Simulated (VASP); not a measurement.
# ZrB2 (P6/mmm) in VASP: a series of runs, part 2 of 4

VASP 6.6.1. Earlier steps stand in the parts before.

### Step 3. Electric field gradients, LDA (zz strain of -2 %)

INCAR

```
SYSTEM = ZrB2
PREC = Accurate
ENCUT = 420
EDIFF = 1E-8
ISMEAR = -1
SIGMA = 0.03
LREAL = .False.
LASPH = .True.
NELM = 120
ALGO = Normal
ISIF = 2
LWAVE = .False.
LCHARG = .False.
LEFG = .True.
NBANDS = 16
GGA_COMPAT = .False.
```

KPOINTS

```
regular mesh
0
Gamma
  13 13 10
  0 0 0
```

POSCAR

```
ZrB2
1.0
    3.1649998255      0.0000000000      0.0000000000
   -1.5824999128      2.7409702519      0.0000000000
    0.0000000000      0.0000000000      3.4496000000
Zr B
1 2
Direct
    0.0000000000      0.0000000000      0.0000000000
    0.3333333333      0.6666666667      0.5000000000
    0.6666666667      0.3333333333      0.5000000000
```

Potentials or basis: VASP PAW LDA potentials, release 64 (Zr_sv, B).

The run is started by

```
cat potpaw_LDA.64/Zr_sv/POTCAR potpaw_LDA.64/B/POTCAR > POTCAR
mpirun -np 1 vasp_std > vasp.out
```

OUTCAR:

```text
SYSTEM = ZrB2
   PREC = Accurate
   ENCUT = 420
   EDIFF = 1E-8
   ISMEAR = -1
   LREAL = .False.
   LASPH = .True.
   NELM = 120
   ISIF = 2

 ion  position               nearest neighbor table
   1  0.000  0.000  0.000-   2 2.51   3 2.51   2 2.51   3 2.51   3 2.51   3 2.51   2 2.51   2 2.51
                             3 2.51   3 2.51   2 2.51   2 2.51
   2  0.333  0.667  0.500-   3 1.83   3 1.83   3 1.83   1 2.51   1 2.51   1 2.51   1 2.51   1 2.51
                             1 2.51
   3  0.667  0.333  0.500-   2 1.83   2 1.83   2 1.83   1 2.51   1 2.51   1 2.51   1 2.51   1 2.51
                             1 2.51

  LATTYP: Found a hexagonal cell.
 ALAT       =     3.1649998255
 C/A-ratio  =     1.0899210712

  Lattice vectors:

 A1 = (   3.1649998255,   0.0000000000,   0.0000000000)
 A2 = (  -1.5824999128,   2.7409702519,   0.0000000000)
 A3 = (   0.0000000000,   0.0000000000,   3.4496000000)

Analysis of symmetry for initial positions (statically):
=====================================================================
 Subroutine PRICEL returns:
 Original cell was already a primitive cell.

 Routine SETGRP: Setting up the symmetry group for a
 hexagonal supercell.

 Subroutine GETGRP returns: Found 24 space group operations
 (whereof 24 operations were pure point group operations)
 out of a pool of 24 trial point group operations.

The static configuration has the point symmetry D_6h.

Analysis of symmetry for dynamics (positions and initial velocities):
=====================================================================
 Subroutine PRICEL returns:
 Original cell was already a primitive cell.

 Routine SETGRP: Setting up the symmetry group for a
 hexagonal supercell.

 Subroutine GETGRP returns: Found 24 space group operations
 (whereof 24 operations were pure point group operations)
 out of a pool of 24 trial point group operations.

The dynamic configuration has the point symmetry D_6h.

 Subroutine INISYM returns: Found 24 space group operations
 (whereof 24 operations are pure point group operations),
 and found     1 'primitive' translations

----------------------------------------------------------------------------------------

                                     Primitive cell

  volume of cell :      29.9259

  direct lattice vectors                    reciprocal lattice vectors
     3.164999825  0.000000000  0.000000000     0.315955784  0.182417157  0.000000000
    -1.582499913  2.740970252  0.000000000     0.000000000  0.364834313  0.000000000
     0.000000000  0.000000000  3.449600000     0.000000000  0.000000000  0.289888683

  length of vectors
     3.164999825  3.164999826  3.449600000     0.364834313  0.364834313  0.289888683

  position of ions in fractional coordinates (direct lattice)
     0.000000000  0.000000000  0.000000000
     0.333333333  0.666666667  0.500000000
     0.666666667  0.333333333  0.500000000

  ion indices of the primitive-cell ions
   primitive index   ion index
                 1           1
                 2           2
                 3           3

[... 87 lines left out ...]
   EFERMI_NEDOS =   21; number of points for ismear=-14 and -15
   IALGO  =     38    algorithm
   IMIX   =      4    mixing-type and parameters
     AMIX     =   0.40;   BMIX     =  1.00
     AMIX_MAG =   1.60;   BMIX_MAG =  1.00
  volume/ion in A,a.u.               =       9.98        67.32
  Fermi-wavevector in a.u.,A,eV,Ry     =   1.381922  2.611453 25.983147  1.909707
  Thomas-Fermi vector in A             =   2.506661
   LORBIT       =      0    0 simple, 1 ext, 2 COOP (PROOUT), +10 PAW based schemes
   GGA     = CA    functional components
   LHFCALC =     F    Hartree Fock is set to
   AEXX    =    0.0000 exact exchange contribution
   IVDW    =     0    specifies the selected vdW correction
   LEPSILON=     F    determine dielectric tensor
   LRPA    =     F    only Hartree local field effects (RPA)
 non-spin polarized calculation
  energy-cutoff  :      420.00
  volume of cell :       29.93
 maximum number of plane-waves:       600
 NGX is ok and might be reduce to    24

 number of electron      17.9999999 magnetization

 Free energy of the ion-electron system (eV)
  ---------------------------------------------------
  ext. energy  EPLUGINS =         0.00000000
  ---------------------------------------------------
  free energy    TOTEN  =       -27.46918353 eV

  energy without entropy =      -27.46775955  energy(sigma->0) =      -27.46847154

 E-fermi :  10.9029     XC(G=0): -12.7151

 val. band max:       10.8871878342   @ k =   0.0000   0.0000   0.5000
 cond. band min:      10.9248023034   @ k =   0.0769   0.0769   0.3000
 fundamental gap:      0.0376144692
 Fermi energy:        10.9029072069

 k-point     1 :       0.0000    0.0000    0.0000
  band No.  band energies     occupation
      1     -37.4535      2.00000
      2     -15.7953      2.00000
      3     -15.2428      2.00000
      4     -15.2428      2.00000
      5      -1.8838      2.00000
      6       7.9363      2.00000
[... 433 lines left out ...]
      3     -15.4664      2.00000
      4     -15.2891      2.00000
      5      -1.2678      2.00000
      6       6.8101      2.00000
[... 8 lines left out ...]
     15      17.3942      0.00000
     16      18.2900      0.00000

 [... further k-points ...]

------------------------ aborting loop because EDIFF is reached ----------------------------------------

  FORCE on cell =-STRESS in cart. coord.  units (eV):
  Direction    XX          YY          ZZ          XY          YZ          ZX
  --------------------------------------------------------------------------------------
  -------------------------------------------------------------------------------------
  Total       -0.8677944     -0.8677944      0.5882558      0.0000000      0.0000000      0.0000000
  in kB      -46.4601573    -46.4601573     31.4941616      0.0000000      0.0000000      0.0000000
  external PRESSURE =     -20.4753843 kB  Pullay stress =       0.0000000 kB

 VOLUME and BASIS-vectors are now :
 -----------------------------------------------------------------------------
  energy-cutoff  :      420.00
  volume of cell :       29.93
      direct lattice vectors                 reciprocal lattice vectors
     3.164999825  0.000000000  0.000000000     0.315955784  0.182417157  0.000000000
    -1.582499913  2.740970252  0.000000000     0.000000000  0.364834313  0.000000000
     0.000000000  0.000000000  3.449600000     0.000000000  0.000000000  0.289888683

 POSITION                                       TOTAL-FORCE (eV/Angst)
 -----------------------------------------------------------------------------------
      0.00000      0.00000      0.00000        -0.000000      0.000000      0.000000
     -0.00000      1.82731      1.72480        -0.000000      0.000000      0.000000
      1.58250      0.91366      1.72480         0.000000      0.000000     -0.000000
 -----------------------------------------------------------------------------------
    total drift:                               -0.000000      0.000000      0.000000

  FREE ENERGIE OF THE ION-ELECTRON SYSTEM (eV)
  ---------------------------------------------------
  free  energy   TOTEN  =       -27.4691835310 eV

  energy  without entropy=      -27.4677595450  energy(sigma->0) =      -27.46847154

 Electric field gradients (V/A^2)
---------------------------------------------------------------------
 ion       V_xx      V_yy      V_zz      V_xy      V_xz      V_yz
---------------------------------------------------------------------
   1     -21.031   -21.031    42.063    -0.000     0.000     0.000
   2      -0.355    -0.355     0.709    -0.000     0.000    -0.000
   3      -0.355    -0.355     0.709    -0.000    -0.000    -0.000
---------------------------------------------------------------------

 Electric field gradients after diagonalization (V/A^2)
 (convention: |V_zz| > |V_xx| > |V_yy|)
----------------------------------------------------------------------
 ion       V_xx      V_yy      V_zz     asymmetry (V_yy - V_xx)/ V_zz
----------------------------------------------------------------------
   1     -21.032   -21.031    42.063       0.000
   2      -0.355    -0.355     0.709       0.000
   3      -0.355    -0.355     0.709       0.000
----------------------------------------------------------------------

           NMR quadrupolar parameters

 Cq : quadrupolar parameter    Cq=e*Q*V_zz/h
 eta: asymmetry parameters     (V_yy - V_xx)/ V_zz
 Q  : nuclear electric quadrupole moment in mb (millibarn)
----------------------------------------------------------------------
 ion       Cq(MHz)       eta       Q (mb)
----------------------------------------------------------------------
   1       0.102       0.000       1.000
   2       0.002       0.000       1.000
   3       0.002       0.000       1.000
----------------------------------------------------------------------
```

OSZICAR:

```text
N       E                     dE             d eps       ncg     rms          rms(c)
DAV:   1     0.836560045388E+02    0.83656E+02   -0.85112E+03  4048   0.952E+02
DAV:   2    -0.267971009994E+02   -0.11045E+03   -0.10649E+03  5296   0.266E+02
DAV:   3    -0.301609421406E+02   -0.33638E+01   -0.33527E+01  6088   0.397E+01
DAV:   4    -0.302008399533E+02   -0.39898E-01   -0.39893E-01  4920   0.428E+00
DAV:   5    -0.302019572522E+02   -0.11173E-02   -0.11173E-02  6112   0.451E-01    0.232E+01
DAV:   6    -0.275303351914E+02    0.26716E+01   -0.58218E+00  5240   0.163E+01    0.933E+00
DAV:   7    -0.274734179162E+02    0.56917E-01   -0.63939E-01  5584   0.493E+00    0.345E+00
DAV:   8    -0.274746879516E+02   -0.12700E-02   -0.11340E-01  4824   0.273E+00    0.395E-01
DAV:   9    -0.274695191162E+02    0.51688E-02   -0.23804E-02  4912   0.119E+00    0.184E-01
DAV:  10    -0.274691812635E+02    0.33785E-03   -0.15737E-03  4752   0.355E-01    0.440E-02
DAV:  11    -0.274691847246E+02   -0.34611E-05   -0.63367E-05  5496   0.713E-02    0.120E-02
DAV:  12    -0.274691838278E+02    0.89681E-06   -0.37665E-06  4848   0.176E-02    0.634E-03
DAV:  13    -0.274691835267E+02    0.30114E-06   -0.60639E-07  6440   0.662E-03    0.132E-03
DAV:  14    -0.274691835310E+02   -0.42935E-08   -0.24182E-08  4464   0.139E-03
   1 F= -.27469184E+02 E0= -.27468472E+02  d E =-.142399E-02
```

It took 37 s on 1 thread of Intel Xeon (Emerald Rapids), shared host; peak memory 0.16 GiB.

Results:

| Quantity | Value |
| --- | --- |
| Free energy | -27.4692 eV |
| Pressure | -2.0 GPa |
| Band gap on the k mesh | zero (bands 9 and 10 overlap by 1.01 eV) |
| Largest electric field gradient by atom | Zr +42.1; B +0.7 V/Å² |

Levels at points of the mesh, in eV from the Fermi level:
```csv
k point,band 5,band 6,band 7,band 8,band 9,band 10,band 11,band 12,band 13,band 14
"(0.00, 0.00, 0.00)",-12.79,-2.97,-2.97,-2.73,-2.23,3.36,3.36,4.33,4.33,4.74
"(0.00, 0.00, 0.50)",-10.53,-7.11,-1.19,-1.19,-0.02,-0.02,0.64,0.64,2.11,4.75
```

Electric field gradients, principal values (V/Å²):
```tsv
atom	least	middle	greatest (by size)
1 Zr	-21.031	-21.032	42.063
2 B	-0.355	-0.355	0.709
3 B	-0.355	-0.355	0.709
```

Caveat: the cell differs from its parent crystal (zz strain of -2 %); the stress differs along the axes, from -5 to 3 GPa; without QUAD_EFG the Cq values of the log hold for a quadrupole moment of 1 mb, not for the nuclei.

(Continued in part 3 of 4.)

The gap in the log of VASP goes by the Fermi energy; the results here count the filled bands.